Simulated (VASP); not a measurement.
# AlGa5Sb6 in VASP: further runs

Runs on AlGa5Sb6. Level: PBE. Tasks: single point.

Program: VASP 6.6.1. These are calculated values, not measurements. Logs are shortened: lines on timing, memory, paths and dates and some standing lists are left out, and cuts for length are marked.

## Step 1: The cell of the first run

It takes space group P3m1 (No. 156, trigonal). Conventional cell: a = 4.381 Å, b = 4.381 Å, c = 21.662 Å, α = 90.00°, β = 90.00°, γ = 120.00°. Within 3.5 Å of Al (site symmetry 3m) lie 4 Sb at 2.69 to 2.71 Å. Ga (site symmetry 3m) has 4 Sb at 2.69 to 2.70 Å within 3.5 Å. Within 3.5 Å of Ga (site symmetry 3m) lie 4 Sb at 2.69 to 2.70 Å. Ga (site symmetry 3m) has 4 Sb at 2.69 to 2.70 Å within 3.5 Å. Within 3.5 Å of Ga (site symmetry 3m) lie 4 Sb at 2.69 to 2.70 Å. Within 3.5 Å of Ga (site symmetry 3m) lie 4 Sb at 2.69 to 2.70 Å. Within 3.5 Å of Sb (site symmetry 3m) lie 3 Al at 2.69 Å and 1 Ga at 2.70 Å. Within 3.5 Å of Sb (site symmetry 3m) lie 4 Ga at 2.69 to 2.70 Å.

## Step 2: Single point, PBE

Contents of INCAR:

```
SYSTEM = AlGa5Sb6
PREC     = Accurate       ! precision mode
ENCUT    = 500            ! plane-wave cutoff, eV
EDIFF    = 1E-6           ! SCF threshold, eV
ISMEAR   = 0              ! smearing method
SIGMA    = 0.1            ! smearing width, eV
LREAL    = .False.        ! projectors in reciprocal space
LASPH    = .True.         ! aspherical terms in the spheres
NELM     = 120            ! most SCF steps
ALGO     = Normal         ! electronic algorithm
ISIF     = 2              ! what is computed and relaxed
LWAVE    = .False.        ! write WAVECAR
LCHARG   = .True.         ! write CHGCAR
GGA      = PE             ! functional
LELF     = .True.         ! ELF
LVHAR    = .True.       
NBANDS   = 61             ! bands
GGA_COMPAT= .False.
```

Contents of KPOINTS:

```
regular mesh
0
Gamma
  6 6 1
  0 0 0
```

Contents of POSCAR:

```
AlGa5Sb6
1.0
    4.3807088000      0.0000000000      0.0000000000
   -2.1903544000      3.7938051000      0.0000000000
    0.0000000000      0.0000000000     21.6619562000
Al Ga Sb
1 5 6
Direct
    0.3333333000      0.6666667000      0.3332180000
    0.6666667000      0.3333333000      0.1667060000
    0.6666667000      0.3333333000      0.5004180000
    0.6666667000      0.3333333000      0.8334750000
    0.3333333000      0.6666667000      0.0000940000
    0.3333333000      0.6666667000      0.6668720000
    0.6666667000      0.3333333000      0.2913630000
    0.6666667000      0.3333333000      0.6249820000
    0.6666667000      0.3333333000      0.9581470000
    0.3333333000      0.6666667000      0.1247610000
    0.3333333000      0.6666667000      0.4582240000
    0.3333333000      0.6666667000      0.7915400000
```

Potentials or basis: VASP PAW PBE potentials, release 64 (Al, Ga_d, Sb).

Command:

```sh
$ cat potpaw_PBE.64/Al/POTCAR potpaw_PBE.64/Ga_d/POTCAR potpaw_PBE.64/Sb/POTCAR > POTCAR
$ mpirun -np 1 vasp_std > vasp.out
```

OUTCAR:

```text
SYSTEM = AlGa5Sb6
   PREC = Accurate
   ENCUT = 500
   EDIFF = 1E-6
   ISMEAR = 0
   LREAL = .False.
   LASPH = .True.
   NELM = 120
   ISIF = 2
   GGA = PE

 ion  position               nearest neighbor table
   1  0.333  0.667  0.333-   7 2.69   7 2.69   7 2.69  11 2.71
   2  0.667  0.333  0.167-  10 2.69  10 2.69  10 2.69   7 2.70
   3  0.667  0.333  0.500-  11 2.69  11 2.69  11 2.69   8 2.70
   4  0.667  0.333  0.833-  12 2.69  12 2.69  12 2.69   9 2.70
   5  0.333  0.667  0.000-   9 2.69   9 2.69   9 2.69  10 2.70
   6  0.333  0.667  0.667-   8 2.69   8 2.69   8 2.69  12 2.70
   7  0.667  0.333  0.291-   1 2.69   1 2.69   1 2.69   2 2.70
   8  0.667  0.333  0.625-   6 2.69   6 2.69   6 2.69   3 2.70
   9  0.667  0.333  0.958-   5 2.69   5 2.69   5 2.69   4 2.70
  10  0.333  0.667  0.125-   2 2.69   2 2.69   2 2.69   5 2.70
  11  0.333  0.667  0.458-   3 2.69   3 2.69   3 2.69   1 2.71
  12  0.333  0.667  0.792-   4 2.69   4 2.69   4 2.69   6 2.70

  LATTYP: Found a hexagonal cell.
 ALAT       =     4.3807088000
 C/A-ratio  =     4.9448518925

  Lattice vectors:

 A1 = (   4.3807088000,   0.0000000000,   0.0000000000)
 A2 = (  -2.1903544000,   3.7938051000,   0.0000000000)
 A3 = (   0.0000000000,   0.0000000000,  21.6619562000)

Analysis of symmetry for initial positions (statically):
=====================================================================
 Subroutine PRICEL returns:
 Original cell was already a primitive cell.

 Routine SETGRP: Setting up the symmetry group for a
 hexagonal supercell.

 Subroutine GETGRP returns: Found  6 space group operations
 (whereof  6 operations were pure point group operations)
 out of a pool of 24 trial point group operations.

The static configuration has the point symmetry C_3v.

Analysis of symmetry for dynamics (positions and initial velocities):
=====================================================================
 Subroutine PRICEL returns:
 Original cell was already a primitive cell.

 Routine SETGRP: Setting up the symmetry group for a
 hexagonal supercell.

 Subroutine GETGRP returns: Found  6 space group operations
 (whereof  6 operations were pure point group operations)
 out of a pool of 24 trial point group operations.

The dynamic configuration has the point symmetry C_3v.

 Subroutine INISYM returns: Found  6 space group operations
 (whereof  6 operations are pure point group operations),
 and found     1 'primitive' translations

----------------------------------------------------------------------------------------

                                     Primitive cell

  volume of cell :     360.0121

  direct lattice vectors                    reciprocal lattice vectors
     4.380708800  0.000000000  0.000000000     0.228273562  0.131793802  0.000000000
    -2.190354400  3.793805100  0.000000000     0.000000000  0.263587605  0.000000000
     0.000000000  0.000000000 21.661956200     0.000000000  0.000000000  0.046163882

  length of vectors
     4.380708800  4.380708794 21.661956200     0.263587605  0.263587605  0.046163882

  position of ions in fractional coordinates (direct lattice)
     0.333333300  0.666666700  0.333218000
     0.666666700  0.333333300  0.166706000
     0.666666700  0.333333300  0.500418000
     0.666666700  0.333333300  0.833475000
     0.333333300  0.666666700  0.000094000
     0.333333300  0.666666700  0.666872000
     0.666666700  0.333333300  0.291363000
     0.666666700  0.333333300  0.624982000
     0.666666700  0.333333300  0.958147000
     0.333333300  0.666666700  0.124761000
     0.333333300  0.666666700  0.458224000
     0.333333300  0.666666700  0.791540000

  ion indices of the primitive-cell ions
   primitive index   ion index
                 1           1
                 2           2
                 3           3
                 4           4
                 5           5
                 6           6
                 7           7
                 8           8
                 9           9
                10          10
                11          11
                12          12

----------------------------------------------------------------------------------------

 KPOINTS: regular mesh

Automatic generation of k-mesh.
 Grid dimensions read from file:
 generate k-points for:    6    6    1

 Generating k-lattice:

  Cartesian coordinates                     Fractional coordinates (reciprocal lattice)
     0.038045594  0.021965634  0.000000000     0.166666667  0.000000000  0.000000000
     0.000000000  0.043931267  0.000000000     0.000000000  0.166666667  0.000000000
     0.000000000  0.000000000  0.046163882     0.000000000  0.000000000  1.000000000

  Length of vectors
     0.043931267  0.043931267  0.046163882

  Shift w.r.t. Gamma in fractional coordinates (k-lattice)
     0.000000000  0.000000000  0.000000000

 Subroutine IBZKPT returns following result:
 ===========================================

 Found      7 irreducible k-points:

 Following reciprocal coordinates:
            Coordinates               Weight
  0.000000  0.000000  0.000000      1.000000
  0.166667  0.000000  0.000000      6.000000
  0.333333  0.000000  0.000000      6.000000
  0.500000  0.000000  0.000000      3.000000
  0.166667  0.166667  0.000000      6.000000
  0.333333  0.166667  0.000000     12.000000
  0.333333  0.333333  0.000000      2.000000
   k-points           NKPTS =      7   k-points in BZ     NKDIM =      7   number of bands    NBANDS=     61
   number of dos      NEDOS =    301   number of ions     NIONS =     12
   total plane-waves  NPLWV = 163840
   dimension x,y,z NGX =    32 NGY =   32 NGZ =  160
   dimension x,y,z NGXF=    64 NGYF=   64 NGZF=  320
   ions per type =               1   5   6
   NGX,Y,Z   is equivalent  to a cutoff of  12.14, 12.14, 12.28 a.u.
   NGXF,Y,Z  is equivalent  to a cutoff of  24.29, 24.29, 24.56 a.u.
 SYSTEM =  AlGa5Sb6
   PREC   = accura    normal or accurate (medium, high low for compatibility)
   ISTART =      0    job   : 0-new  1-cont  2-samecut
   ICHARG =      2    charge: 1-file 2-atom 10-const
   ISPIN  =      1    spin polarized calculation?
   LNONCOLLINEAR =      F non collinear calculations
   LSORBIT =      F    spin-orbit coupling
   LASPH  =      T    aspherical Exc in radial PAW
   ENCUT  =  500.0 eV  36.75 Ry    6.06 a.u.   7.99  7.99 39.49*2*pi/ulx,y,z
   NELM   =    120;   NELMIN=  2; NELMDL= -5     # of ELM steps
   EDIFF  = 0.1E-05   stopping-criterion for ELM
   LREAL  =      F    real-space projection
   EDIFFG = 0.1E-04   stopping-criterion for IOM
   NSW    =      0    number of steps for IOM
   IBRION =     -1    ionic relax: 0-MD 1-quasi-New 2-CG
   NFREE  =      0    steps in history (QN), initial steepest desc. (CG)
   ISIF   =      2    stress and relaxation
   ISYM   =      2    0-nonsym 1-usesym 2-fastsym
   POTIM  = 0.5000    time-step for ionic-motion
   TEBEG  =    0.0;   TEEND  =   0.0 temperature during run
   PSTRESS=    0.0 pullay stress
   NELECT =      98.0000    total number of electrons
   NUPDOWN=      -1.0000    fix difference up-down
   EMIN   =  10.00;   EMAX   =-10.00  energy-range for DOS
   EFERMI =   0.00;   METHOD = LEGACY
   ISMEAR =     0;   SIGMA  =   0.10  broadening in eV -4-tet -1-fermi 0-gaus
   EFERMI_NEDOS =   21; number of points for ismear=-14 and -15
   IALGO  =     38    algorithm
   IMIX   =      4    mixing-type and parameters
     AMIX     =   0.40;   BMIX     =  1.00
     AMIX_MAG =   1.60;   BMIX_MAG =  1.00
  volume/ion in A,a.u.               =      30.00       202.46
  Fermi-wavevector in a.u.,A,eV,Ry     =   1.060990  2.004980 15.316066  1.125699
  Thomas-Fermi vector in A             =   2.196390
   LORBIT       =      0    0 simple, 1 ext, 2 COOP (PROOUT), +10 PAW based schemes
   GGA     = PE    functional components
   LHFCALC =     F    Hartree Fock is set to
   AEXX    =    0.0000 exact exchange contribution
   IVDW    =     0    specifies the selected vdW correction
   LEPSILON=     F    determine dielectric tensor
   LRPA    =     F    only Hartree local field effects (RPA)
 non-spin polarized calculation
 Gauss-broadening in eV      SIGMA  =   0.10
  energy-cutoff  :      500.00
  volume of cell :      360.01
 maximum number of plane-waves:      9162
 NGX is ok and might be reduce to    32

 number of electron      97.9999985 magnetization

 Free energy of the ion-electron system (eV)
  ---------------------------------------------------
  ext. energy  EPLUGINS =         0.00000000
  ---------------------------------------------------
  free energy    TOTEN  =       -44.82007446 eV

  energy without entropy =      -44.81609465  energy(sigma->0) =      -44.81808455

 E-fermi :   4.5280     XC(G=0):  -8.8131

 val. band max:        4.5201912496   @ k =   0.0000   0.0000   0.0000
 cond. band min:       4.6801547887   @ k =   0.0000   0.0000   0.0000
 fundamental gap:      0.1599635391
 Fermi energy:         4.5280152774

 k-point     1 :       0.0000    0.0000    0.0000
  band No.  band energies     occupation
      1     -10.5202      2.00000
      2     -10.5118      2.00000
      3     -10.5024      2.00000
      4     -10.5004      2.00000
      5     -10.5004      2.00000
      6     -10.4974      2.00000
[... 53 lines left out ...]
     60       7.4740      0.00000
     61       7.5352      0.00000

 k-point     2 :       0.1667    0.0000    0.0000
  band No.  band energies     occupation
      1     -10.5242      2.00000
      2     -10.5159      2.00000
      3     -10.5081      2.00000
      4     -10.5035      2.00000
      5     -10.4977      2.00000
      6     -10.4951      2.00000
[... 309 lines left out ...]
     60       8.1259      0.00000
     61       8.3242      0.00000

 k-point     7 :       0.3333    0.3333    0.0000
  band No.  band energies     occupation
      1     -10.5328      2.00000
      2     -10.5266      2.00000
      3     -10.5222      2.00000
      4     -10.5222      2.00000
      5     -10.4956      2.00000
      6     -10.4920      2.00000
[... 53 lines left out ...]
     60       9.4210      0.00000
     61       9.6170      0.00000

------------------------ aborting loop because EDIFF is reached ----------------------------------------

  FORCE on cell =-STRESS in cart. coord.  units (eV):
  Direction    XX          YY          ZZ          XY          YZ          ZX
  --------------------------------------------------------------------------------------
  -------------------------------------------------------------------------------------
  Total        0.4783151      0.4783151      0.2745236     -0.0000000     -0.0000000      0.0000000
  in kB        2.1286665      2.1286665      1.2217243     -0.0000000     -0.0000000      0.0000000
  external PRESSURE =       1.8263524 kB  Pullay stress =       0.0000000 kB

 VOLUME and BASIS-vectors are now :
 -----------------------------------------------------------------------------
  energy-cutoff  :      500.00
  volume of cell :      360.01
      direct lattice vectors                 reciprocal lattice vectors
     4.380708800  0.000000000  0.000000000     0.228273562  0.131793802  0.000000000
    -2.190354400  3.793805100  0.000000000     0.000000000  0.263587605  0.000000000
     0.000000000  0.000000000 21.661956200     0.000000000  0.000000000  0.046163882

 POSITION                                       TOTAL-FORCE (eV/Angst)
 -----------------------------------------------------------------------------------
     -0.00000      2.52920      7.21815        -0.000000     -0.000000      0.015871
      2.19035      1.26460      3.61118         0.000000     -0.000000      0.003699
      2.19035      1.26460     10.84003         0.000000      0.000000      0.001463
      2.19035      1.26460     18.05470        -0.000000     -0.000000      0.016206
     -0.00000      2.52920      0.00204        -0.000000     -0.000000      0.027566
     -0.00000      2.52920     14.44575        -0.000000      0.000000      0.025381
      2.19035      1.26460      6.31149         0.000000      0.000000     -0.015941
      2.19035      1.26460     13.53833         0.000000      0.000000     -0.021626
      2.19035      1.26460     20.75534        -0.000000      0.000000     -0.019238
     -0.00000      2.52920      2.70257         0.000000     -0.000000     -0.015098
     -0.00000      2.52920      9.92603         0.000000     -0.000000      0.004789
     -0.00000      2.52920     17.14630         0.000000     -0.000000     -0.023072
 -----------------------------------------------------------------------------------
    total drift:                               -0.000106      0.000061     -0.000150

  FREE ENERGIE OF THE ION-ELECTRON SYSTEM (eV)
  ---------------------------------------------------
  free  energy   TOTEN  =       -44.8200744560 eV

  energy  without entropy=      -44.8160946539  energy(sigma->0) =      -44.81808455
```

It took 3.2 min on 1 thread of Intel Xeon (Emerald Rapids), shared host; peak memory 0.48 GiB.

Results:

| Item | Value |
| --- | --- |
| Free energy | -44.8201 eV |
| Pressure | 0.2 GPa |
| Largest force | 0.028 eV/Å |
| Band gap on the k mesh | zero (filled and empty bands touch) |

Forces on the atoms (eV/Å):
```
Al   0.000  0.000  0.016
Ga   0.000  0.000  0.004
Ga   0.000  0.000  0.001
Ga   0.000  0.000  0.016
Ga   0.000  0.000  0.028
Ga   0.000  0.000  0.025
Sb   0.000  0.000 -0.016
Sb   0.000  0.000 -0.022
Sb   0.000  0.000 -0.019
Sb   0.000  0.000 -0.015
Sb   0.000  0.000  0.005
Sb   0.000  0.000 -0.023
```

Caveat: semilocal functionals underestimate gaps, and a narrow one can read as zero; spin-orbit coupling is left out, which moves the levels of the heavy elements.

(Part 1 of 2 ends here.)

The gap in the log of VASP goes by the Fermi energy; the results here count the filled bands.